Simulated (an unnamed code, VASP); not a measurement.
## SnO2: VASP beside the unnamed code

```xyz
3
Lattice="3.1889 0.0000 0.0000 -1.5945 2.7617 0.0000 0.0000 0.0000 28.5337" Properties=species:S:1:pos:R:3 pbc="T T T"
Sn    0.0000    0.0000    9.0000
O     0.0000    1.8411    9.9912
O     1.5945    0.9206    8.0088
```

Alike in both runs: task single point; functional r2SCAN; k mesh 12 × 12 × 1; no spin polarisation.

```csv
,VASP,unnamed code
version,VASP 6.6.1,unnamed code
potentials or method,"VASP PAW PBE potentials, release 64 (Sn_d, O)","plane waves, PAW"
plane-wave cutoff (eV),520,500
occupations,"gaussian, width 0.01 eV",fixed
valence electrons in the cell,26,26
```

```csv
,VASP,unnamed code,unnamed code less VASP
gap on the k mesh at the Fermi level (eV),3.43,3.44,+0.004
rms of the force components (eV/Å),0.042,0.000,-0.0414
```

VASP's potentials were made for PBE, not for r2SCAN. Atom by atom the forces differ by 0.041 eV/Å (rms over components).

Cost of the runs:

- unnamed code: 8.8 s of wall time on 2 threads (processor not recorded), started by `dft run input.yaml --threads 2 --pin off --max-ram 29491MiB --backend cpu --events-out ev --progress --plain --runs-dir out`.

Each time is that of a single run on a shared host, so it is rough. A run may also have computed things that aren't shown. The unnamed code was a development build.
